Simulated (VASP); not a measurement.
# CoSn (P6/mmm) in VASP: single point with PBE

Aim: the single point of CoSn with PBE.

All numbers are computed with VASP 6.6.1; they aren't measurements. Logs are shortened: lines on timing, memory, paths and dates and some standing lists are left out, and cuts for length are marked.

### Step 1. The cell of the first run

Symmetry: P6/mmm, No. 191, hexagonal system. Conventional cell: a = 5.246 Å, b = 5.246 Å, c = 4.188 Å, α = 90.00°, β = 90.00°, γ = 120.00°. Co (site symmetry mmm) has 6 Sn at 2.58 to 2.62 Å and 4 Co at 2.62 Å within 3.4 Å. Within 3.4 Å of Sn (site symmetry -6m2) lie 6 Co at 2.58 Å and 3 Sn at 3.03 Å. Within 3.5 Å of Sn (site symmetry 6/mmm) lie 6 Co at 2.62 Å.

### Step 2. Single point, PBE

Input file INCAR:

```
SYSTEM = CoSn
PREC = Accurate
ENCUT = 520
EDIFF = 1E-7
ISMEAR = 1
SIGMA = 0.2
LREAL = .FALSE.
LASPH = .TRUE.
NELM = 60
ALGO = Fast
ISIF = 2
LWAVE = .FALSE.
LCHARG = .TRUE.
GGA = PE
LELF = .TRUE.
LVHAR = .TRUE.
NBANDS = 44
```

Input file KPOINTS:

```
Automatic mesh
0
G
  9 9 8
  0 0 0
```

Input file POSCAR:

```
CoSn
1.0
    5.2460399276      0.0000000000      0.0000000000
   -2.6230199638      4.5432038466      0.0000000000
    0.0000000000      0.0000000000      4.1875903000
Co Sn
3 3
Direct
    0.0000000000      0.5000000000      0.0000000000
    0.5000000000      0.5000000000      0.0000000000
    0.5000000000      0.0000000000      0.0000000000
    0.6666666667      0.3333333333      0.5000000000
    0.3333333333      0.6666666667      0.5000000000
    0.0000000000      0.0000000000      0.0000000000
```

Potentials or basis: VASP PAW PBE potentials, release 64 (Co, Sn_d).

On the command line:

```sh
> cat potpaw_PBE.64/Co/POTCAR potpaw_PBE.64/Sn_d/POTCAR > POTCAR
> mpirun -np 1 vasp_std > vasp.out
```

OUTCAR:

```text
SYSTEM = CoSn
   PREC = Accurate
   ENCUT = 520
   EDIFF = 1E-7
   ISMEAR = 1
   LREAL = .FALSE.
   LASPH = .TRUE.
   NELM = 60
   ISIF = 2
   GGA = PE

 ion  position               nearest neighbor table
   1  0.000  0.500  0.000-   4 2.58   5 2.58   4 2.58   5 2.58   2 2.62   2 2.62   6 2.62   6 2.62
                             3 2.62   3 2.62
   2  0.500  0.500  0.000-   4 2.58   5 2.58   4 2.58   5 2.58   1 2.62   1 2.62   6 2.62   3 2.62
                             3 2.62   6 2.62
   3  0.500  0.000  0.000-   4 2.58   5 2.58   4 2.58   5 2.58   6 2.62   6 2.62   1 2.62   2 2.62
                             2 2.62   1 2.62
   4  0.667  0.333  0.500-   1 2.58   1 2.58   3 2.58   3 2.58   2 2.58   2 2.58   5 3.03   5 3.03
                             5 3.03   6 3.68   6 3.68   6 3.68   6 3.68   6 3.68   6 3.68
   5  0.333  0.667  0.500-   1 2.58   1 2.58   3 2.58   3 2.58   2 2.58   2 2.58   4 3.03   4 3.03
                             4 3.03   6 3.68   6 3.68   6 3.68   6 3.68   6 3.68   6 3.68
   6  0.000  0.000  0.000-   3 2.62   3 2.62   1 2.62   1 2.62   2 2.62   2 2.62   5 3.68   4 3.68
                             5 3.68   4 3.68   4 3.68   5 3.68   5 3.68   4 3.68   5 3.68   5 3.68

  LATTYP: Found a hexagonal cell.
 ALAT       =     5.2460399276
 C/A-ratio  =     0.7982383584

  Lattice vectors:

 A1 = (   5.2460399276,   0.0000000000,   0.0000000000)
 A2 = (  -2.6230199638,   4.5432038466,   0.0000000000)
 A3 = (   0.0000000000,   0.0000000000,   4.1875903000)

Analysis of symmetry for initial positions (statically):
=====================================================================
 Subroutine PRICEL returns:
 Original cell was already a primitive cell.

 Routine SETGRP: Setting up the symmetry group for a
 hexagonal supercell.

 Subroutine GETGRP returns: Found 24 space group operations
 (whereof 24 operations were pure point group operations)
 out of a pool of 24 trial point group operations.

The static configuration has the point symmetry D_6h.

Analysis of symmetry for dynamics (positions and initial velocities):
=====================================================================
 Subroutine PRICEL returns:
 Original cell was already a primitive cell.

 Routine SETGRP: Setting up the symmetry group for a
 hexagonal supercell.

 Subroutine GETGRP returns: Found 24 space group operations
 (whereof 24 operations were pure point group operations)
 out of a pool of 24 trial point group operations.

The dynamic configuration has the point symmetry D_6h.

 Subroutine INISYM returns: Found 24 space group operations
 (whereof 24 operations are pure point group operations),
 and found     1 'primitive' translations

----------------------------------------------------------------------------------------

                                     Primitive cell

  volume of cell :      99.8063

  direct lattice vectors                    reciprocal lattice vectors
     5.246039928  0.000000000  0.000000000     0.190619975  0.110054494  0.000000000
    -2.623019964  4.543203847  0.000000000     0.000000000  0.220108988  0.000000000
     0.000000000  0.000000000  4.187590300     0.000000000  0.000000000  0.238800821

  length of vectors
     5.246039928  5.246039928  4.187590300     0.220108988  0.220108988  0.238800821

  position of ions in fractional coordinates (direct lattice)
     0.000000000  0.500000000  0.000000000
     0.500000000  0.500000000  0.000000000
     0.500000000  0.000000000  0.000000000
     0.666666667  0.333333333  0.500000000
     0.333333333  0.666666667  0.500000000
     0.000000000  0.000000000  0.000000000

  ion indices of the primitive-cell ions
   primitive index   ion index
                 1           1
                 2           2
                 3           3
                 4           4
                 5           5
                 6           6

----------------------------------------------------------------------------------------

 KPOINTS: Automatic mesh

Automatic generation of k-mesh.
 Grid dimensions read from file:
 generate k-points for:    9    9    8

 Generating k-lattice:

  Cartesian coordinates                     Fractional coordinates (reciprocal lattice)
     0.021179997  0.012228277  0.000000000     0.111111111  0.000000000  0.000000000
     0.000000000  0.024456554  0.000000000     0.000000000  0.111111111  0.000000000
     0.000000000  0.000000000  0.029850103     0.000000000  0.000000000  0.125000000

  Length of vectors
     0.024456554  0.024456554  0.029850103

  Shift w.r.t. Gamma in fractional coordinates (k-lattice)
     0.000000000  0.000000000  0.000000000

 Subroutine IBZKPT returns following result:
 ===========================================

 Found     60 irreducible k-points:

 Following reciprocal coordinates:
            Coordinates               Weight
  0.000000  0.000000  0.000000      1.000000
  0.111111 -0.000000  0.000000      6.000000
  0.222222  0.000000  0.000000      6.000000
  0.333333  0.000000  0.000000      6.000000
  0.444444  0.000000  0.000000      6.000000
  0.111111  0.111111  0.000000      6.000000
[... 16 lines left out ...]
  0.333333  0.222222  0.125000     24.000000
  0.333333  0.333333  0.125000      4.000000
 [... further k-points ...]
   k-points           NKPTS =     60   k-points in BZ     NKDIM =     60   number of bands    NBANDS=     44
   number of dos      NEDOS =    301   number of ions     NIONS =      6
   total plane-waves  NPLWV =  51200
   dimension x,y,z NGX =    40 NGY =   40 NGZ =   32
   dimension x,y,z NGXF=    80 NGYF=   80 NGZF=   64
   ions per type =               3   3
   NGX,Y,Z   is equivalent  to a cutoff of  12.68, 12.68, 12.70 a.u.
   NGXF,Y,Z  is equivalent  to a cutoff of  25.35, 25.35, 25.41 a.u.
 SYSTEM =  CoSn
   PREC   = accura    normal or accurate (medium, high low for compatibility)
   ISTART =      0    job   : 0-new  1-cont  2-samecut
   ICHARG =      2    charge: 1-file 2-atom 10-const
   ISPIN  =      1    spin polarized calculation?
   LNONCOLLINEAR =      F non collinear calculations
   LSORBIT =      F    spin-orbit coupling
   LASPH  =      T    aspherical Exc in radial PAW
   ENCUT  =  520.0 eV  38.22 Ry    6.18 a.u.   9.75  9.75  7.79*2*pi/ulx,y,z
   NELM   =     60;   NELMIN=  2; NELMDL= -5     # of ELM steps
   EDIFF  = 0.1E-06   stopping-criterion for ELM
   LREAL  =      F    real-space projection
   EDIFFG = 0.1E-05   stopping-criterion for IOM
   NSW    =      0    number of steps for IOM
   IBRION =     -1    ionic relax: 0-MD 1-quasi-New 2-CG
   NFREE  =      0    steps in history (QN), initial steepest desc. (CG)
   ISIF   =      2    stress and relaxation
   ISYM   =      2    0-nonsym 1-usesym 2-fastsym
   POTIM  = 0.5000    time-step for ionic-motion
   TEBEG  =    0.0;   TEEND  =   0.0 temperature during run
   PSTRESS=    0.0 pullay stress
   NELECT =      69.0000    total number of electrons
   NUPDOWN=      -1.0000    fix difference up-down
   EMIN   =  10.00;   EMAX   =-10.00  energy-range for DOS
   EFERMI =   0.00;   METHOD = LEGACY
   ISMEAR =     1;   SIGMA  =   0.20  broadening in eV -4-tet -1-fermi 0-gaus
   EFERMI_NEDOS =   21; number of points for ismear=-14 and -15
   IALGO  =     68    algorithm
   IMIX   =      4    mixing-type and parameters
     AMIX     =   0.40;   BMIX     =  1.00
     AMIX_MAG =   1.60;   BMIX_MAG =  1.00
  volume/ion in A,a.u.               =      16.63       112.25
  Fermi-wavevector in a.u.,A,eV,Ry     =   1.447567  2.735504 28.510312  2.095449
  Thomas-Fermi vector in A             =   2.565507
   LORBIT       =      0    0 simple, 1 ext, 2 COOP (PROOUT), +10 PAW based schemes
   GGA     = PE    functional components
   LHFCALC =     F    Hartree Fock is set to
   AEXX    =    0.0000 exact exchange contribution
   IVDW    =     0    specifies the selected vdW correction
   LEPSILON=     F    determine dielectric tensor
   LRPA    =     F    only Hartree local field effects (RPA)
 non-spin polarized calculation
 RMM-DIIS sequential band-by-band and
 Methfessel and Paxton  Order N= 1 SIGMA  =   0.20
  energy-cutoff  :      520.00
  volume of cell :       99.81
 maximum number of plane-waves:      2709
 NGX is ok and might be reduce to    40
   NGX = 19   NGY = 19   NGZ = 15

 number of electron      69.0000006 magnetization

 Free energy of the ion-electron system (eV)
  ---------------------------------------------------
  ext. energy  EPLUGINS =         0.00000000
  ---------------------------------------------------
  free energy    TOTEN  =       -33.20784904 eV

  energy without entropy =      -33.23409949  energy(sigma->0) =      -33.21659919

 E-fermi :  10.1352     XC(G=0): -11.8586

 val. band max:       10.1247537316   @ k =   0.1111  -0.0000   0.5000
 cond. band min:      10.1385088230   @ k =   0.3333   0.0000   0.1250
 fundamental gap:      0.0137550914
 Fermi energy:        10.1352046636

 k-point     1 :       0.0000    0.0000    0.0000
  band No.  band energies     occupation
      1     -11.3641      2.00000
      2     -11.2487      2.00000
      3     -11.2487      2.00000
      4     -11.2333      2.00000
      5     -11.2333      2.00000
      6     -11.1391      2.00000
[... 36 lines left out ...]
     43      16.2469      0.00000
     44      16.8223      0.00000

 k-point     2 :       0.1111   -0.0000    0.0000
  band No.  band energies     occupation
      1     -11.3631      2.00000
      2     -11.2500      2.00000
      3     -11.2488      2.00000
      4     -11.2441      2.00000
      5     -11.2395      2.00000
      6     -11.1504      2.00000
[... 36 lines left out ...]
     43      15.8001      0.00000
     44      16.0448      0.00000

 k-point     3 :       0.2222    0.0000    0.0000
  band No.  band energies     occupation
      1     -11.3604      2.00000
      2     -11.2659      2.00000
      3     -11.2554      2.00000
      4     -11.2532      2.00000
      5     -11.2481      2.00000
      6     -11.1598      2.00000
[... 976 lines left out ...]
     43      15.9295      0.00000
     44      16.4971      0.00000

 k-point    24 :       0.3333    0.3333    0.1250
  band No.  band energies     occupation
      1     -11.3550      2.00000
      2     -11.3285      2.00000
      3     -11.2480      2.00000
      4     -11.2480      2.00000
      5     -11.2151      2.00000
      6     -11.2151      2.00000
[... 36 lines left out ...]
     43      16.8081      0.00000
     44      16.9665      0.00000

 [... further k-points ...]
[... 5 lines left out ...]
  --------------------------------------------------------------------------------------
  -------------------------------------------------------------------------------------
  Total        2.4479413      2.4479413      2.3257992      0.0000000      0.0000000      0.0000000
  in kB       39.2964736     39.2964736     37.3357435      0.0000000      0.0000000      0.0000000
  external PRESSURE =      38.6428969 kB  Pullay stress =       0.0000000 kB

 VOLUME and BASIS-vectors are now :
 -----------------------------------------------------------------------------
  energy-cutoff  :      520.00
  volume of cell :       99.81
      direct lattice vectors                 reciprocal lattice vectors
     5.246039928  0.000000000  0.000000000     0.190619975  0.110054494  0.000000000
    -2.623019964  4.543203847  0.000000000     0.000000000  0.220108988  0.000000000
     0.000000000  0.000000000  4.187590300     0.000000000  0.000000000  0.238800821

 POSITION                                       TOTAL-FORCE (eV/Angst)
 -----------------------------------------------------------------------------------
     -1.31151      2.27160      0.00000        -0.000000      0.000000      0.000000
      1.31151      2.27160      0.00000        -0.000000      0.000000      0.000000
      2.62302      0.00000      0.00000        -0.000000      0.000000      0.000000
      2.62302      1.51440      2.09380         0.000000      0.000000      0.000000
     -0.00000      3.02880      2.09380        -0.000000      0.000000      0.000000
      0.00000      0.00000      0.00000        -0.000000      0.000000      0.000000
 -----------------------------------------------------------------------------------
    total drift:                               -0.000000      0.000000     -0.000000

  FREE ENERGIE OF THE ION-ELECTRON SYSTEM (eV)
  ---------------------------------------------------
  free  energy   TOTEN  =       -33.2078490382 eV

  energy  without entropy=      -33.2340994891  energy(sigma->0) =      -33.21659919
```

Wall time 5 min (1 thread of Intel Xeon Platinum 8488C (Sapphire Rapids), shared host); peak memory 0.36 GiB.

What came out:

| Item | Value |
| --- | --- |
| Free energy | -33.2078 eV |
| Pressure | 3.9 GPa |
| Band gap on the k mesh | zero (an odd number of electrons rules out a gap without spin polarisation) |

Stress tensor (GPa, compression positive):
```
3.93 0.00 0.00
0.00 3.93 0.00
0.00 0.00 3.73
```

Levels at points of the mesh, in eV from the Fermi level:
```csv
k point,band 31,band 32,band 33,band 34,band 35,band 36,band 37,band 38
"(0.00, 0.00, 0.00)",-0.41,-0.41,-0.38,-0.38,0.57,0.68,1.43,1.43
"(0.00, 0.00, 0.50)",-0.92,-0.49,-0.47,-0.47,-0.36,-0.36,-0.13,0.57
```

Caveat: the cell stands under pressure; spin-orbit coupling is left out, which moves the levels of the heavy elements; the run has no spin polarisation.
